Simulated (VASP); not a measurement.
# Sr (I4_1/amd) in VASP: electric field gradients with PBE

Aim: the electric field gradients of Sr with PBE.

Program: VASP 6.6.1. These are calculated values, not measurements. Logs are shortened: lines on timing, memory, paths and dates and some standing lists are left out, and cuts for length are marked.

## Step 1: The cell of the first run

The structure is tetragonal, space group I4_1/amd (No. 141). Conventional cell: a = 6.853 Å, b = 6.853 Å, c = 9.474 Å, α = 90.00°, β = 90.00°, γ = 90.00°. Sr (site symmetry -4m2) has 4 Sr at 4.17 Å within 5.5 Å.

## Step 2: Electric field gradients, PBE (z stretched by -1.5 % at fixed volume)

Contents of INCAR:

```
SYSTEM = Sr
ALGO = Normal ; EDIFF = 1E-8
ENCUT = 520 ; GGA = PE
ISIF = 2 ; ISMEAR = -1
LASPH = .TRUE. ; LCHARG = .FALSE.
LEFG = .TRUE. ; LREAL = .FALSE.
LWAVE = .FALSE. ; NBANDS = 17
NELM = 80 ; PREC = Accurate
SIGMA = 0.08
```

Contents of KPOINTS:

```
k-points
0
G
  11 11 11
  0 0 0
```

Contents of POSCAR:

```
Sr
1.0
    0.0000000000      4.8456021022      4.7369859305
    4.8456021022      0.0000000000      4.7369859305
    4.8456021022      4.8456021022      0.0000000000
Sr
2
Direct
    0.0000000000      0.0000000000      0.0000000000
    0.2500000000      0.2500000000      0.2500000000
```

Potentials or basis: VASP PAW PBE potentials, release 64 (Sr_sv).

Started as:

```console
$ cat potpaw_PBE.64/Sr_sv/POTCAR > POTCAR
$ mpirun -np 1 vasp_std > vasp.out
```

OUTCAR:

```text
SYSTEM = Sr
   EDIFF = 1E-8
   ENCUT = 520
   GGA = PE
   ISIF = 2
   ISMEAR = -1
   LASPH = .TRUE.
   LREAL = .FALSE.
   NELM = 80
   PREC = Accurate

 ion  position               nearest neighbor table
   1  0.000  0.000  0.000-   2 4.17   2 4.17   2 4.17   2 4.17
   2  0.250  0.250  0.250-   1 4.17   1 4.17   1 4.17   1 4.17

  LATTYP: Found a body centered tetragonal cell.
 ALAT       =     6.8527162108
 C/A-ratio  =     1.3825133815

  Lattice vectors:

 A1 = (   0.0000000000,  -4.8456021022,  -4.7369859305)
 A2 = (   0.0000000000,   4.8456021022,  -4.7369859305)
 A3 = (   4.8456021022,   0.0000000000,   4.7369859305)

Analysis of symmetry for initial positions (statically):
=====================================================================
 Subroutine PRICEL returns:
 Original cell was already a primitive cell.

 Routine SETGRP: Setting up the symmetry group for a
 body centered tetragonal supercell.

 Subroutine GETGRP returns: Found 16 space group operations
 (whereof  8 operations were pure point group operations)
 out of a pool of 16 trial point group operations.

The static configuration has the point symmetry D_2d.
 The point group associated with its full space group is D_4h.

Analysis of symmetry for dynamics (positions and initial velocities):
=====================================================================
 Subroutine PRICEL returns:
 Original cell was already a primitive cell.

 Routine SETGRP: Setting up the symmetry group for a
 body centered tetragonal supercell.

 Subroutine GETGRP returns: Found 16 space group operations
 (whereof  8 operations were pure point group operations)
 out of a pool of 16 trial point group operations.

The dynamic configuration has the point symmetry D_2d.
 The point group associated with its full space group is D_4h.

 Subroutine INISYM returns: Found 16 space group operations
 (whereof  8 operations are pure point group operations),
 and found     1 'primitive' translations

----------------------------------------------------------------------------------------

                                     Primitive cell

  volume of cell :     222.4475

  direct lattice vectors                    reciprocal lattice vectors
     0.000000000  4.845602102  4.736985931    -0.103186351  0.103186351  0.105552351
     4.845602102  0.000000000  4.736985931     0.103186351 -0.103186351  0.105552351
     4.845602102  4.845602102  0.000000000     0.103186351  0.103186351 -0.105552351

  length of vectors
     6.776348238  6.776348238  6.852716211     0.180100374  0.180100374  0.180100374

  position of ions in fractional coordinates (direct lattice)
     0.000000000  0.000000000  0.000000000
     0.250000000  0.250000000  0.250000000

  ion indices of the primitive-cell ions
   primitive index   ion index
                 1           1
                 2           2

----------------------------------------------------------------------------------------

 KPOINTS: k-points

Automatic generation of k-mesh.
 Grid dimensions read from file:
 generate k-points for:   11   11   11

 Generating k-lattice:

  Cartesian coordinates                     Fractional coordinates (reciprocal lattice)
    -0.009380577  0.009380577  0.009595668     0.090909091  0.000000000  0.000000000
     0.009380577 -0.009380577  0.009595668     0.000000000  0.090909091  0.000000000
     0.009380577  0.009380577 -0.009595668    -0.000000000 -0.000000000  0.090909091

  Length of vectors
     0.016372761  0.016372761  0.016372761

  Shift w.r.t. Gamma in fractional coordinates (k-lattice)
     0.000000000  0.000000000  0.000000000

 Subroutine IBZKPT returns following result:
 ===========================================

 Found    126 irreducible k-points:

 Following reciprocal coordinates:
            Coordinates               Weight
  0.000000  0.000000  0.000000      1.000000
  0.090909  0.000000  0.000000      8.000000
  0.181818  0.000000  0.000000      8.000000
  0.272727  0.000000  0.000000      8.000000
  0.363636  0.000000  0.000000      8.000000
  0.454545 -0.000000  0.000000      8.000000
[... 16 lines left out ...]
 -0.272727  0.181818  0.000000      8.000000
 -0.181818  0.181818  0.000000      4.000000
 [... further k-points ...]
   k-points           NKPTS =    126   k-points in BZ     NKDIM =    126   number of bands    NBANDS=     17
   number of dos      NEDOS =    301   number of ions     NIONS =      2
   total plane-waves  NPLWV = 135000
   dimension x,y,z NGX =    50 NGY =   50 NGZ =   54
   dimension x,y,z NGXF=   100 NGYF=  100 NGZF=  108
   ions per type =               2
   NGX,Y,Z   is equivalent  to a cutoff of  12.27, 12.27, 13.10 a.u.
   NGXF,Y,Z  is equivalent  to a cutoff of  24.53, 24.53, 26.20 a.u.
 SYSTEM =  Sr
   PREC   = accura    normal or accurate (medium, high low for compatibility)
   ISTART =      0    job   : 0-new  1-cont  2-samecut
   ICHARG =      2    charge: 1-file 2-atom 10-const
   ISPIN  =      1    spin polarized calculation?
   LNONCOLLINEAR =      F non collinear calculations
   LSORBIT =      F    spin-orbit coupling
   LASPH  =      T    aspherical Exc in radial PAW
   ENCUT  =  520.0 eV  38.22 Ry    6.18 a.u.  12.60 12.60 12.74*2*pi/ulx,y,z
   NELM   =     80;   NELMIN=  2; NELMDL= -5     # of ELM steps
   EDIFF  = 0.1E-07   stopping-criterion for ELM
   LREAL  =      F    real-space projection
   EDIFFG = 0.1E-06   stopping-criterion for IOM
   NSW    =      0    number of steps for IOM
   IBRION =     -1    ionic relax: 0-MD 1-quasi-New 2-CG
   NFREE  =      0    steps in history (QN), initial steepest desc. (CG)
   ISIF   =      2    stress and relaxation
   ISYM   =      2    0-nonsym 1-usesym 2-fastsym
   POTIM  = 0.5000    time-step for ionic-motion
   TEBEG  =    0.0;   TEEND  =   0.0 temperature during run
   PSTRESS=    0.0 pullay stress
   NELECT =      20.0000    total number of electrons
   NUPDOWN=      -1.0000    fix difference up-down
   EMIN   =  10.00;   EMAX   =-10.00  energy-range for DOS
   EFERMI =   0.00;   METHOD = LEGACY
   ISMEAR =    -1;   SIGMA  =   0.08  broadening in eV -4-tet -1-fermi 0-gaus
   EFERMI_NEDOS =   21; number of points for ismear=-14 and -15
   IALGO  =     38    algorithm
   IMIX   =      4    mixing-type and parameters
     AMIX     =   0.40;   BMIX     =  1.00
     AMIX_MAG =   1.60;   BMIX_MAG =  1.00
  volume/ion in A,a.u.               =     111.22       750.58
  Fermi-wavevector in a.u.,A,eV,Ry     =   0.733402  1.385929  7.318288  0.537879
  Thomas-Fermi vector in A             =   1.826102
   LORBIT       =      0    0 simple, 1 ext, 2 COOP (PROOUT), +10 PAW based schemes
   GGA     = PE    functional components
   LHFCALC =     F    Hartree Fock is set to
   AEXX    =    0.0000 exact exchange contribution
   IVDW    =     0    specifies the selected vdW correction
   LEPSILON=     F    determine dielectric tensor
   LRPA    =     F    only Hartree local field effects (RPA)
 non-spin polarized calculation
  energy-cutoff  :      520.00
  volume of cell :      222.45
 maximum number of plane-waves:      6013
   NGX = 25   NGY = 25   NGZ = 25

 number of electron      20.0000000 magnetization

 Free energy of the ion-electron system (eV)
  ---------------------------------------------------
  ext. energy  EPLUGINS =         0.00000000
  ---------------------------------------------------
  free energy    TOTEN  =        -1.40042780 eV

  energy without entropy =       -1.32808532  energy(sigma->0) =       -1.36425656

 E-fermi :  -0.3104     XC(G=0):  -5.2935

 val. band max:       -0.3142865439   @ k =  -0.1818   0.1818   0.0909
 cond. band min:      -0.3032452185   @ k =  -0.3636   0.1818   0.3636
 fundamental gap:      0.0110413254
 Fermi energy:        -0.3103976697

 k-point     1 :       0.0000    0.0000    0.0000
  band No.  band energies     occupation
      1     -37.9700      2.00000
      2     -37.9576      2.00000
      3     -19.9457      2.00000
      4     -19.9451      2.00000
      5     -19.9451      2.00000
      6     -19.8817      2.00000
[... 9 lines left out ...]
     16       1.0497      0.00000
     17       1.0892      0.00000

 k-point     2 :       0.0909    0.0000    0.0000
  band No.  band energies     occupation
      1     -37.9699      2.00000
      2     -37.9578      2.00000
      3     -19.9461      2.00000
      4     -19.9456      2.00000
      5     -19.9449      2.00000
      6     -19.8815      2.00000
[... 9 lines left out ...]
     16       1.0558      0.00000
     17       1.0828      0.00000

 k-point     3 :       0.1818    0.0000    0.0000
  band No.  band energies     occupation
      1     -37.9693      2.00000
      2     -37.9584      2.00000
      3     -19.9474      2.00000
      4     -19.9469      2.00000
      5     -19.9441      2.00000
      6     -19.8813      2.00000
[... 9 lines left out ...]
     16       1.0848      0.00000
     17       1.1079      0.00000

 k-point     4 :       0.2727    0.0000    0.0000
  band No.  band energies     occupation
      1     -37.9685      2.00000
      2     -37.9591      2.00000
      3     -19.9490      2.00000
      4     -19.9486      2.00000
      5     -19.9429      2.00000
      6     -19.8819      2.00000
[... 9 lines left out ...]
     16       1.1573      0.00000
     17       1.1793      0.00000
[... 343 lines left out ...]
      1     -37.9666      2.00000
      2     -37.9611      2.00000
      3     -19.9558      2.00000
      4     -19.9518      2.00000
      5     -19.9337      2.00000
      6     -19.8916      2.00000
[... 9 lines left out ...]
     16       1.2890      0.00000
     17       1.5626      0.00000

 k-point    23 :      -0.2727    0.1818    0.0000
  band No.  band energies     occupation
      1     -37.9674      2.00000
      2     -37.9603      2.00000
      3     -19.9546      2.00000
      4     -19.9503      2.00000
      5     -19.9362      2.00000
      6     -19.8884      2.00000
[... 9 lines left out ...]
     16       1.1903      0.00000
     17       1.4415      0.00000

 k-point    24 :      -0.1818    0.1818    0.0000
  band No.  band energies     occupation
      1     -37.9682      2.00000
      2     -37.9595      2.00000
      3     -19.9525      2.00000
      4     -19.9486      2.00000
      5     -19.9393      2.00000
      6     -19.8846      2.00000
[... 9 lines left out ...]
     16       1.1274      0.00000
     17       1.2766      0.00000

 [... further k-points ...]

------------------------ aborting loop because EDIFF is reached ----------------------------------------

  FORCE on cell =-STRESS in cart. coord.  units (eV):
  Direction    XX          YY          ZZ          XY          YZ          ZX
  --------------------------------------------------------------------------------------
  -------------------------------------------------------------------------------------
  Total        0.0396753      0.0396753     -0.0583900      0.0000000     -0.0000000     -0.0000000
  in kB        0.2857609      0.2857609     -0.4205537      0.0000000     -0.0000000     -0.0000000
  external PRESSURE =       0.0503227 kB  Pullay stress =       0.0000000 kB

 VOLUME and BASIS-vectors are now :
 -----------------------------------------------------------------------------
  energy-cutoff  :      520.00
  volume of cell :      222.45
      direct lattice vectors                 reciprocal lattice vectors
     0.000000000  4.845602102  4.736985931    -0.103186351  0.103186351  0.105552351
     4.845602102  0.000000000  4.736985931     0.103186351 -0.103186351  0.105552351
     4.845602102  4.845602102  0.000000000     0.103186351  0.103186351 -0.105552351

 POSITION                                       TOTAL-FORCE (eV/Angst)
 -----------------------------------------------------------------------------------
      0.00000      0.00000      0.00000         0.000000      0.000000     -0.000000
      2.42280      2.42280      2.36849        -0.000000     -0.000000      0.000000
 -----------------------------------------------------------------------------------
    total drift:                               -0.000000      0.000000      0.000000

  FREE ENERGIE OF THE ION-ELECTRON SYSTEM (eV)
  ---------------------------------------------------
  free  energy   TOTEN  =        -1.4004278040 eV

  energy  without entropy=       -1.3280853233  energy(sigma->0) =       -1.36425656

 Electric field gradients (V/A^2)
---------------------------------------------------------------------
 ion       V_xx      V_yy      V_zz      V_xy      V_xz      V_yz
---------------------------------------------------------------------
   1      -0.661    -0.661     1.321    -0.000    -0.000    -0.000
   2      -0.661    -0.661     1.321    -0.000    -0.000    -0.000
---------------------------------------------------------------------

 Electric field gradients after diagonalization (V/A^2)
 (convention: |V_zz| > |V_xx| > |V_yy|)
----------------------------------------------------------------------
 ion       V_xx      V_yy      V_zz     asymmetry (V_yy - V_xx)/ V_zz
----------------------------------------------------------------------
   1      -0.661    -0.661     1.321       0.000
   2      -0.661    -0.661     1.321       0.000
----------------------------------------------------------------------

           NMR quadrupolar parameters

 Cq : quadrupolar parameter    Cq=e*Q*V_zz/h
 eta: asymmetry parameters     (V_yy - V_xx)/ V_zz
 Q  : nuclear electric quadrupole moment in mb (millibarn)
----------------------------------------------------------------------
 ion       Cq(MHz)       eta       Q (mb)
----------------------------------------------------------------------
   1       0.003       0.000       1.000
   2       0.003       0.000       1.000
----------------------------------------------------------------------
```

Wall time 17 min (1 thread of Intel Xeon 8481C, shared host); peak memory 0.64 GiB.

Results:

```yaml
Free_energy: -1.4004 eV
Pressure: 0.0 GPa
Band_gap_on_the_k_mesh: zero (bands 10 and 11 overlap by 0.73 eV)
Largest_electric_field_gradient_by_atom: Sr +1.3 V/Å²
```

Levels at points of the mesh, in eV from the Fermi level:
| k point | band 6 | band 7 | band 8 | band 9 | band 10 | band 11 | band 12 | band 13 | band 14 | band 15 |
| --- | --- | --- | --- | --- | --- | --- | --- | --- | --- | --- |
| (0.00, 0.00, 0.00) | -19.57 | -19.57 | -19.57 | -2.66 | 0.64 | 0.64 | 0.64 | 0.84 | 0.91 | 1.36 |

Electric field gradients, principal values (V/Å²):
```csv
atom,least,middle,greatest (by size)
1 Sr,-0.661,-0.661,1.321
2 Sr,-0.661,-0.661,1.321
```

Caveat: without QUAD_EFG the Cq values of the log hold for a quadrupole moment of 1 mb, not for the nuclei.
